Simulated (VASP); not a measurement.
Write the native input for VASP 6.6.1 that does the following.

* Task: single point
* Functional: PBE
* Potentials or basis: VASP PAW PBE potentials, release 64 (Mn_pv, Nb_sv, N)
* Cutoff: 600 eV
* k mesh: 6 × 6 × 4
* Occupations: gaussian, width 0.1 eV
* Spin: collinear spin, ferromagnetic start
* Starting moments: [4.0, 0.0, 0.0, 0.0] μB
* Dipole correction: no
* Further INCAR settings: ALGO = Normal; EDIFF = 1e-06; NBANDS = 30

The structure of MnNbN2 lies in POSCAR:

```
MnNbN2
1.0
    2.7148270720      0.0000000000      0.0000000000
    0.0000000000      2.7148270720      0.0000000000
    0.0000000000      0.0000000000      5.3561423693
Mn Nb N
1 1 2
Direct
    0.0000000000      0.0000000000      0.0000000000
    0.0000000000      0.0000000000      0.5000000000
    0.5000000000      0.5000000000      0.2675703463
    0.5000000000      0.5000000000      0.7324296537
```

The cell was generated, and may not be a known phase.

These files were run (other wordings do the same):

INCAR

```
PREC = Accurate
ENCUT = 600
EDIFF = 1E-6
ISMEAR = 0
SIGMA = 0.1
LREAL = False
LASPH = True
NELM = 200
ALGO = Normal
ISIF = 2
LWAVE = False
LCHARG = False
ISPIN = 2
MAGMOM = 4 0 0 0
LORBIT = 11
LMAXMIX = 4
GGA = PE
NBANDS = 30
GGA_COMPAT = False
```

KPOINTS

```
regular mesh
0
Gamma
  6 6 4
```

Potentials or basis: VASP PAW PBE potentials, release 64 (Mn_pv, Nb_sv, N).

Command:

```console
$ cat potpaw_PBE.64/Mn_pv/POTCAR potpaw_PBE.64/Nb_sv/POTCAR potpaw_PBE.64/N/POTCAR > POTCAR
$ mpirun -np 1 vasp_std > vasp.out
```

It gave:

The pressure is -0.2 GPa and the largest force is 0.032 eV/Å. The net moment is 3.23 μB per cell and the site moments are Mn +3.35; Nb -0.06; N -0.06 μB. The valence electrons inside the program's atomic spheres are Mn 11.50; Nb 10.72; N 3.63.

Caveat: the k points lie up to 0.39 Å⁻¹ apart; a cell with one magnetic atom can't hold antiferromagnetic order, which such compounds often take.

It used 66 s of CPU time on 1 thread of Intel Xeon 8259CL (shared host).
